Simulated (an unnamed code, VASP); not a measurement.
**GaN in VASP and in the unnamed code**

Contents of INCAR:

```
PREC = Accurate
ENCUT = 520
EDIFF = 1E-6
ISMEAR = 0
SIGMA = 0.05
LREAL = False
LASPH = True
NELM = 100
ALGO = Normal
ISIF = 2
LWAVE = False
LCHARG = False
NBANDS = 46
```

KPOINTS

```
Automatic mesh
0
Gamma
  10 10 3
```

The input POSCAR:

```
GaN
1.0
   -3.1799996605      0.0000000000      0.0000000000
   -1.5899998302     -2.7539604900      0.0000000000
   -2.3849997454     -1.3769802450     10.3320000000
Ga N
4 4
Direct
   -0.1197916667     -0.1197916667      0.9062500000
    0.1302083333      0.1302083333      0.4062500000
    0.5885416667      0.5885416667      0.1562500000
    0.3385416667      0.3385416667      0.6562500000
    0.2864583333      0.2864583333      0.0937500000
    0.0364583333      0.0364583333      0.5937500000
    0.4947916667      0.4947916667      0.3437500000
    0.2447916667      0.2447916667      0.8437500000
```

Input for the unnamed code:

```yaml
crystal:
  lattice:
    - [-3.1799996605, 0.0, 0.0]
    - [-1.5899998302, -2.75396049, 0.0]
    - [-2.3849997454, -1.376980245, 10.332]
  atoms:
    - { symbol: Ga, position: [-0.1197916667, -0.1197916667, 0.90625] }
    - { symbol: Ga, position: [0.1302083333, 0.1302083333, 0.40625] }
    - { symbol: Ga, position: [0.5885416667, 0.5885416667, 0.15625] }
    - { symbol: Ga, position: [0.3385416667, 0.3385416667, 0.65625] }
    - { symbol: "N", position: [0.2864583333, 0.2864583333, 0.09375] }
    - { symbol: "N", position: [0.0364583333, 0.0364583333, 0.59375] }
    - { symbol: "N", position: [0.4947916667, 0.4947916667, 0.34375] }
    - { symbol: "N", position: [0.2447916667, 0.2447916667, 0.84375] }
basis:
  ecutwfc: 420
kpoints:
  mp_grid: { grid: [10, 10, 3] }
hamiltonian:
  xc: lda
scf:
  occupations: { method: gaussian, width: 0.05 }
output:
  forces: true
  stress: true
  eigenvalues: true
  write_density: true
  write_potential: true
  elf: true
  volumetric_format: npy
```

Alike in both runs: task single point; functional LDA; k mesh 10 × 10 × 3; occupations gaussian, width 0.05 eV; no spin polarisation.

|  | VASP | unnamed code |
| --- | --- | --- |
| version | VASP 6.6.1 | unnamed code |
| potentials or method | VASP PAW LDA potentials, release 64 (Ga_d, N), cutoff 520 eV | scalar-relativistic, plane waves, PAW |
| valence electrons in the cell | 72 | 72 |

The unnamed code gave:

- gap on the k mesh at the Fermi level (eV): 1.17
- least direct gap on the mesh (eV): 1.17
- pressure (GPa): -5.6
- traceless stress, the component that is largest in VASP (GPa): 5.64
- rms of the force components (eV/Å): 0.290

Which values does VASP return?

gap on the k mesh at the Fermi level (eV): 1.19; least direct gap on the mesh (eV): 1.19; pressure (GPa): -4.6; traceless stress, the component that is largest in VASP (GPa): 5.52; rms of the force components (eV/Å): 0.291.

LDA's correlation is that of Perdew and Zunger in VASP and of Perdew and Wang (1992) in the unnamed code. Atom by atom the forces differ by 0.010 eV/Å (rms over components).

Cost of the runs:

- unnamed code: 23 s of wall time on 2 threads of an Arm Neoverse V1, started by `dft run input.yaml --threads 2 --pin off --max-ram 5120MiB --backend cpu --events-out ev --progress --plain --runs-dir out`.

Each time is that of a single run on a host shared with other jobs, which can slow it. A run may also have computed things that aren't shown. The unnamed code was a development build.
